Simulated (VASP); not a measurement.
Wanted: the native input for a VASP 6.6.1 run.

| Item | Value |
| --- | --- |
| Task | relaxation of cell and atoms |
| Functional | PBEsol |
| Potentials or basis | VASP PAW PBE potentials, release 64 (Cu) |
| Cutoff | 600 eV |
| k mesh | 16 × 16 × 16 |
| Occupations | fermi-dirac, width 0.05 eV |
| Spin | no spin polarisation |
| Dipole correction | no |
| Further INCAR settings | ALGO = Normal; EDIFF = 1e-07; IBRION = 2; EDIFFG = -0.002; NSW = 100; ISIF = 3 |

The structure of Cu lies in POSCAR:

```
Cu
1.0
    1.8075000000      1.8075000000      0.0000000000
   -1.8075000000      1.8075000000      0.0000000000
    0.0000000000      1.8075000000      1.8075000000
Cu
1
Direct
    0.0000000000      0.0000000000      0.0000000000
```

One way to write it, as run:

INCAR

```
ALGO = Normal
EDIFF = 1E-7
EDIFFG = -0.002
ENCUT = 600
GGA = PS
GGA_COMPAT = False
IBRION = 2
ISIF = 3
ISMEAR = -1
LASPH = True
LCHARG = False
LREAL = False
LWAVE = False
NELM = 120
NELMIN = 4
NSW = 100
PREC = Accurate
SIGMA = 0.05
```

KPOINTS

```
k-points
0
Gamma
  16 16 16
```

Potentials or basis: VASP PAW PBE potentials, release 64 (Cu).

Launch:

```bash
$ cat potpaw_PBE.64/Cu/POTCAR > POTCAR
$ mpirun -np 1 vasp_std > vasp.out
```

It gave:

```yaml
Relaxed_volume: 11.37 Å³/atom
Relaxed_cell: a = 2.524 Å, b = 2.524 Å, c = 2.524 Å, α = 60.00°, β = 60.00°, γ = 90.00°
Space_group_after_relaxing_to_0.1_Å: Fm-3m (No. 225)
Energy_gained_by_relaxing: 8.1 meV/atom
Ionic_steps: 3
Pressure_after_relaxing: 0.0 GPa
Band_gap_on_the_k_mesh: zero (an odd number of electrons rules out a gap without spin polarisation)
```

Caveat: the PAW data sets were made with another functional, which shifts forces and pressure a little.

Run time: 52 s on 1 thread of Intel(R) Xeon(R) Processor (Emerald Rapids), on a shared host, peak memory 0.14 GiB.
